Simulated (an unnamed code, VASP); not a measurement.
## Two plane-wave programs on Rb2CoO2

File INCAR:

```
PREC     = Accurate       # precision mode
ENCUT    = 520            # plane-wave cutoff, eV
EDIFF    = 1E-6           # SCF threshold, eV
ISMEAR   = -1             # smearing method
SIGMA    = 0.01           # smearing width, eV
LREAL    = False          # projectors in reciprocal space
LASPH    = True           # aspherical terms in the spheres
NELM     = 100            # most SCF steps
ALGO     = Normal         # electronic algorithm
ISIF     = 2              # what is computed and relaxed
LWAVE    = False          # write WAVECAR
LCHARG   = False          # write CHGCAR
GGA      = PE             # functional
NBANDS   = 28             # bands
```

File KPOINTS:

```
regular mesh
0
Gamma
  5 5 5
```

Contents of POSCAR:

```
Rb2CoO2
1.0
    0.0000000000      4.2292600000      0.0000000000
    4.2292600000      0.0000000000      0.0000000000
    2.1146300000      2.1146300000     -6.6728100000
Rb O Co
2 2 1
Direct
    0.3451000000      0.3451000000      0.3098000000
    0.6549000000      0.6549000000      0.6902000000
    0.1273000000      0.1273000000      0.7454000000
    0.8727000000      0.8727000000      0.2546000000
    0.0000000000      0.0000000000      0.0000000000
```

Input for the unnamed code:

```yaml
crystal:
  lattice:
    - [0.0, 4.22926, 0.0]
    - [4.22926, 0.0, 0.0]
    - [2.11463, 2.11463, -6.67281]
  atoms:
    - { symbol: Rb, position: [0.3451, 0.3451, 0.3098] }
    - { symbol: Rb, position: [0.6549, 0.6549, 0.6902] }
    - { symbol: O, position: [0.1273, 0.1273, 0.7454] }
    - { symbol: O, position: [0.8727, 0.8727, 0.2546] }
    - { symbol: Co, position: [0.0, 0.0, 0.0] }
  symmetry: { tolerance: 0.0003 }
kpoints:
  mp_grid: { grid: [5, 5, 5], shift: [0, 0, 0] }
magnetization:
  spin_polarized: false
scf:
  occupations: { method: fermi_dirac, width: 0.01 }
  lower_state_search: "off"
hamiltonian:
  pseudopotentials: { kind: paw }
  xc: pbe
basis:
  ecutwfc: 420
output:
  forces: true
  stress: true
  eigenvalues: true
  write_density: true
  write_potential: true
  elf: true
  volumetric_format: npy
```

Alike in both runs: task single point; functional PBE; k mesh 5 × 5 × 5; occupations fermi-dirac, width 0.01 eV; no spin polarisation.

|  | VASP | unnamed code |
| --- | --- | --- |
| version | VASP 6.6.1 | unnamed code |
| potentials or method | VASP PAW PBE potentials, release 64 (Rb_sv, O, Co) | PAW plane waves |
| plane-wave cutoff (eV) | 520 | 420 |
| valence electrons in the cell | 39 | 47 |

|  | VASP | unnamed code | unnamed code less VASP |
| --- | --- | --- | --- |
| gap on the k mesh at the Fermi level (eV) | none | none | - |
| pressure (GPa) | -1.4 | -1.3 | +0.05 |
| traceless stress, the component that is largest in VASP (GPa) | -2.58 | -2.58 | 0.000 |
| rms of the force components (eV/Å) | 0.287 | 0.284 | -0.0028 |

Atom by atom the forces differ by 0.003 eV/Å (rms over components). A gap of «none» marks a metal or a gap that the smearing closes. VASP's potentials hold 39 valence electrons a cell and the unnamed code's 47, so a difference there can come from the potentials and not from the codes.

How long it took:

- unnamed code: 4.2 s of wall time on 1 thread of an Intel Xeon Platinum 8375C (Ice Lake), started by `dft run input.yaml --threads 1 --pin off --max-ram 2560MiB --backend cpu --events-out ev --progress --plain --runs-dir out`.

Each time is that of a single run on a host shared with other jobs, which can slow it. A time includes anything else that the run computed. The unnamed code was a development build. These times show the scale of the cost.
